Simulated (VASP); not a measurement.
# Na (Im-3m) in VASP: further runs

The runs below take Na through single point, relaxation of cell and atoms, with PBEsol.

Everything below comes from runs of VASP 6.6.1. Logs are shortened: lines on timing, memory, paths and dates and some standing lists are left out, and cuts for length are marked.

**1. The cell of the first run**

Symmetry: Im-3m, No. 229, cubic system. Conventional cell: a = 4.169 Å, b = 4.169 Å, c = 4.169 Å, α = 90.00°, β = 90.00°, γ = 90.00°. Within 4.7 Å of Na (site symmetry m-3m) lie 14 Na at 3.61 to 4.17 Å.

**2. Single point, PBEsol**

Input file INCAR:

```
SYSTEM = Na
PREC     = Accurate       ! precision mode
ENCUT    = 520            ! plane-wave cutoff, eV
EDIFF    = 1E-7           ! SCF threshold, eV
ISMEAR   = 0              ! smearing method
SIGMA    = 0.1            ! smearing width, eV
LREAL    = .FALSE.        ! projectors in reciprocal space
LASPH    = .TRUE.         ! aspherical terms in the spheres
NELM     = 60             ! most SCF steps
ALGO     = Fast           ! electronic algorithm
ISIF     = 2              ! what is computed and relaxed
LWAVE    = .FALSE.        ! write WAVECAR
LCHARG   = .FALSE.        ! write CHGCAR
GGA      = PS             ! functional
NBANDS   = 10             ! bands
```

Input file KPOINTS:

```
regular mesh
0
G
  14 14 14
  0 0 0
```

Input file POSCAR:

```
Na
1.0
   -2.0842858503      2.0842858503      2.0842858503
    2.0842858503     -2.0842858503      2.0842858503
    2.0842858503      2.0842858503     -2.0842858503
Na
1
Direct
    0.0000000000      0.0000000000      0.0000000000
```

Potentials or basis: VASP PAW PBE potentials, release 64 (Na_pv).

The run is started by

```console
cat potpaw_PBE.64/Na_pv/POTCAR > POTCAR
mpirun -np 1 vasp_std > vasp.out
```

OUTCAR:

```text
SYSTEM = Na
   PREC = Accurate
   ENCUT = 520
   EDIFF = 1E-7
   ISMEAR = 0
   LREAL = .FALSE.
   LASPH = .TRUE.
   NELM = 60
   ISIF = 2
   GGA = PS

 ion  position               nearest neighbor table
   1  0.000  0.000  0.000-

  LATTYP: Found a body centered cubic cell.
 ALAT       =     4.1685717006

  Lattice vectors:

 A1 = (  -2.0842858503,   2.0842858503,   2.0842858503)
 A2 = (   2.0842858503,  -2.0842858503,   2.0842858503)
 A3 = (   2.0842858503,   2.0842858503,  -2.0842858503)

Analysis of symmetry for initial positions (statically):
=====================================================================
 Subroutine PRICEL returns:
 Original cell was already a primitive cell.

 Routine SETGRP: Setting up the symmetry group for a
 body centered cubic supercell.

 Subroutine GETGRP returns: Found 48 space group operations
 (whereof 48 operations were pure point group operations)
 out of a pool of 48 trial point group operations.

The static configuration has the point symmetry O_h .

Analysis of symmetry for dynamics (positions and initial velocities):
=====================================================================
 Subroutine PRICEL returns:
 Original cell was already a primitive cell.

 Routine SETGRP: Setting up the symmetry group for a
 body centered cubic supercell.

 Subroutine GETGRP returns: Found 48 space group operations
 (whereof 48 operations were pure point group operations)
 out of a pool of 48 trial point group operations.

The dynamic configuration has the point symmetry O_h .

 Subroutine INISYM returns: Found 48 space group operations
 (whereof 48 operations are pure point group operations),
 and found     1 'primitive' translations

----------------------------------------------------------------------------------------

                                     Primitive cell

  volume of cell :      36.2186

  direct lattice vectors                    reciprocal lattice vectors
    -2.084285850  2.084285850  2.084285850     0.000000000  0.239890320  0.239890320
     2.084285850 -2.084285850  2.084285850     0.239890320  0.000000000  0.239890320
     2.084285850  2.084285850 -2.084285850     0.239890320  0.239890320  0.000000000

  length of vectors
     3.610088990  3.610088990  3.610088990     0.339256144  0.339256144  0.339256144

  position of ions in fractional coordinates (direct lattice)
     0.000000000  0.000000000  0.000000000

  ion indices of the primitive-cell ions
[... 79 lines left out ...]
   NFREE  =      0    steps in history (QN), initial steepest desc. (CG)
   ISIF   =      2    stress and relaxation
   ISYM   =      2    0-nonsym 1-usesym 2-fastsym
   POTIM  = 0.5000    time-step for ionic-motion
   TEBEG  =    0.0;   TEEND  =   0.0 temperature during run
   PSTRESS=    0.0 pullay stress
   NELECT =       7.0000    total number of electrons
   NUPDOWN=      -1.0000    fix difference up-down
   EMIN   =  10.00;   EMAX   =-10.00  energy-range for DOS
   EFERMI =   0.00;   METHOD = LEGACY
   ISMEAR =     0;   SIGMA  =   0.10  broadening in eV -4-tet -1-fermi 0-gaus
   EFERMI_NEDOS =   21; number of points for ismear=-14 and -15
   IALGO  =     68    algorithm
   IMIX   =      4    mixing-type and parameters
     AMIX     =   0.40;   BMIX     =  1.00
     AMIX_MAG =   1.60;   BMIX_MAG =  1.00
  volume/ion in A,a.u.               =      36.22       244.42
  Fermi-wavevector in a.u.,A,eV,Ry     =   0.946521  1.788665 12.189486  0.895902
  Thomas-Fermi vector in A             =   2.074527
   LORBIT       =      0    0 simple, 1 ext, 2 COOP (PROOUT), +10 PAW based schemes
   GGA     = PS    functional components
   LHFCALC =     F    Hartree Fock is set to
   AEXX    =    0.0000 exact exchange contribution
   IVDW    =     0    specifies the selected vdW correction
   LEPSILON=     F    determine dielectric tensor
   LRPA    =     F    only Hartree local field effects (RPA)
 non-spin polarized calculation
 RMM-DIIS sequential band-by-band and
 Gauss-broadening in eV      SIGMA  =   0.10
  energy-cutoff  :      520.00
  volume of cell :       36.22
 maximum number of plane-waves:       989
   NGX = 13   NGY = 13   NGZ = 13

 number of electron       6.9999994 magnetization

 Free energy of the ion-electron system (eV)
  ---------------------------------------------------
  ext. energy  EPLUGINS =         0.00000000
  ---------------------------------------------------
  free energy    TOTEN  =        -1.40042795 eV

  energy without entropy =       -1.39741416  energy(sigma->0) =       -1.39892106

 E-fermi :   0.3459     XC(G=0):  -6.5627

 val. band max:        0.3188998321   @ k =  -0.3571   0.4286   0.1429
 cond. band min:       0.4002509288   @ k =   0.3571   0.0714   0.0714
 fundamental gap:      0.0813510967
 Fermi energy:         0.3459039114

 k-point     1 :       0.0000    0.0000    0.0000
  band No.  band energies     occupation
      1     -24.3957      2.00000
      2     -24.3957      2.00000
      3     -24.3957      2.00000
      4      -2.9550      2.00000
      5      12.2562      0.00000
      6      12.2562      0.00000
      7      12.2562      0.00000
      8      13.2747      0.00000
      9      13.2750      0.00000
     10      13.8272      0.00000
[... 287 lines left out ...]
 k-point    24 :       0.3571    0.2857   -0.0000
  band No.  band energies     occupation
      1     -24.4256      2.00000
      2     -24.4195      2.00000
      3     -24.4005      2.00000
      4       2.0950      0.00000
      5       2.5254      0.00000
      6       3.8387      0.00000
      7       8.5136      0.00000
      8      12.7907      0.00000
      9      13.6968      0.00000
     10      14.8694      0.00000

 [... further k-points ...]

------------------------ aborting loop because EDIFF is reached ----------------------------------------

  FORCE on cell =-STRESS in cart. coord.  units (eV):
  Direction    XX          YY          ZZ          XY          YZ          ZX
  --------------------------------------------------------------------------------------
  -------------------------------------------------------------------------------------
  Total        0.0145622      0.0145622      0.0145622     -0.0000000     -0.0000000      0.0000000
  in kB        0.6441775      0.6441775      0.6441775     -0.0000000     -0.0000000      0.0000000
  external PRESSURE =       0.6441775 kB  Pullay stress =       0.0000000 kB

 VOLUME and BASIS-vectors are now :
 -----------------------------------------------------------------------------
  energy-cutoff  :      520.00
  volume of cell :       36.22
      direct lattice vectors                 reciprocal lattice vectors
    -2.084285850  2.084285850  2.084285850     0.000000000  0.239890320  0.239890320
     2.084285850 -2.084285850  2.084285850     0.239890320  0.000000000  0.239890320
     2.084285850  2.084285850 -2.084285850     0.239890320  0.239890320  0.000000000

 POSITION                                       TOTAL-FORCE (eV/Angst)
 -----------------------------------------------------------------------------------
      0.00000      0.00000      0.00000        -0.000000      0.000000      0.000000
 -----------------------------------------------------------------------------------
    total drift:                                0.000000      0.000000      0.000000

  FREE ENERGIE OF THE ION-ELECTRON SYSTEM (eV)
  ---------------------------------------------------
  free  energy   TOTEN  =        -1.4004279496 eV

  energy  without entropy=       -1.3974141606  energy(sigma->0) =       -1.39892106
```

stdout:

```text
POSCAR found type information on POSCAR Na
 POSCAR found :  1 types and       1 ions
 scaLAPACK will be used
 -----------------------------------------------------------------------------
|                                                                             |
|                                                                             |
|     You enforced a specific xc type in the INCAR file but a different       |
|     I HOPE YOU KNOW WHAT YOU ARE DOING!                                     |
|                                                                             |
 -----------------------------------------------------------------------------

 LDA part: xc-table for (Slater+PW92), standard interpolation
 POSCAR, INCAR and KPOINTS ok, starting setup
 FFT: planning ... GRIDC
 FFT: planning ... GRID_SOFT
 FFT: planning ... GRID
 WAVECAR not read
 entering main loop
WARNING in EDDRMM: call to ZHEGV failed, returncode =   6  3      9
WARNING in EDDRMM: call to ZHEGV failed, returncode =   6  3      9
WARNING in EDDRMM: call to ZHEGV failed, returncode =   8  4      9
WARNING in EDDRMM: call to ZHEGV failed, returncode =   6  3     10
```

Wall time 36 s (1 thread of AMD EPYC 9R45 (Zen 5), shared host); peak memory 0.13 GiB.

Results:

* Free energy: -1.4004 eV
* Pressure: 0.1 GPa

Caveat: the PAW data sets were made with another functional, which shifts forces and pressure a little.

**3. Relaxation of cell and atoms, PBEsol**

This run uses another cell than the first one, of 34.76 Å³/atom, 0.960 times its volume.

Input file INCAR:

```
SYSTEM = Na
PREC = Accurate
ENCUT = 600
EDIFF = 1E-6
ISMEAR = 0
SIGMA = 0.1
LREAL = .FALSE.
LASPH = .TRUE.
NELM = 80
ALGO = Normal
ISIF = 3
LWAVE = .FALSE.
LCHARG = .FALSE.
GGA = PS
IBRION = 2
NSW = 80
EDIFFG = -0.01
```

Input file KPOINTS:

```
Automatic mesh
0
G
  14 14 14
  0 0 0
```

Input file POSCAR:

```
Na
1.0
   -2.0558323978      2.0558323978      2.0558323978
    2.0558323978     -2.0558323978      2.0558323978
    2.0558323978      2.0558323978     -2.0558323978
Na
1
Direct
    0.0000000000      0.0000000000      0.0000000000
```

Potentials or basis: VASP PAW PBE potentials, release 64 (Na_pv).

The run is started by

```console
cat potpaw_PBE.64/Na_pv/POTCAR > POTCAR
mpirun -np 1 vasp_std > vasp.out
```

Wall time 27 s (1 thread of Intel Xeon 6975P-C (Granite Rapids), shared host); peak memory 0.16 GiB.

The run converged. Its results:

```yaml
Free_energy: -1.4004 eV
Relaxed_volume: 36.18 Å³/atom
Relaxed_cell: a = 3.609 Å, b = 3.609 Å, c = 3.609 Å, α = 109.47°, β = 109.47°, γ = 109.47°
Space_group_after_relaxing_to_0.05_Å: Im-3m (No. 229)
Energy_gained_by_relaxing: 1.6 meV/atom
Ionic_steps: 5
Pressure_after_relaxing: 0.0 GPa
```

The path:
```
step  energy change (eV)  largest force (eV/Å)  pressure (GPa)  volume (Å³)
   1              0.0000                0.0000            0.33        34.76
   2             -0.0007                0.0000            0.20        35.12
   3             -0.0009                0.0000            0.21        35.27
   4             -0.0013                0.0000            0.11        35.57
   5             -0.0016                0.0000            0.04        36.18
```

Final structure:
```
CELL_PARAMETERS angstrom
-2.08346 2.08346 2.08346
2.08346 -2.08346 2.08346
2.08346 2.08346 -2.08346
ATOMIC_POSITIONS crystal
Na 0.00000 0.00000 0.00000
```

Levels at points of the mesh, in eV from the Fermi level:
```tsv
k point	band 1	band 2	band 3	band 4	band 5	band 6	band 7
(0.00, 0.00, 0.00)	-24.74	-24.74	-24.74	-3.30	11.92	11.92	11.92
(0.50, 0.00, 0.00)	-24.78	-24.75	-24.74	0.78	1.28	8.33	9.35
(0.50, 0.50, 0.50)	-24.77	-24.77	-24.77	4.58	4.58	5.00	5.00
```

Caveat: the PAW data sets were made with another functional, which shifts forces and pressure a little.

(Continued in part 2 of 2.)
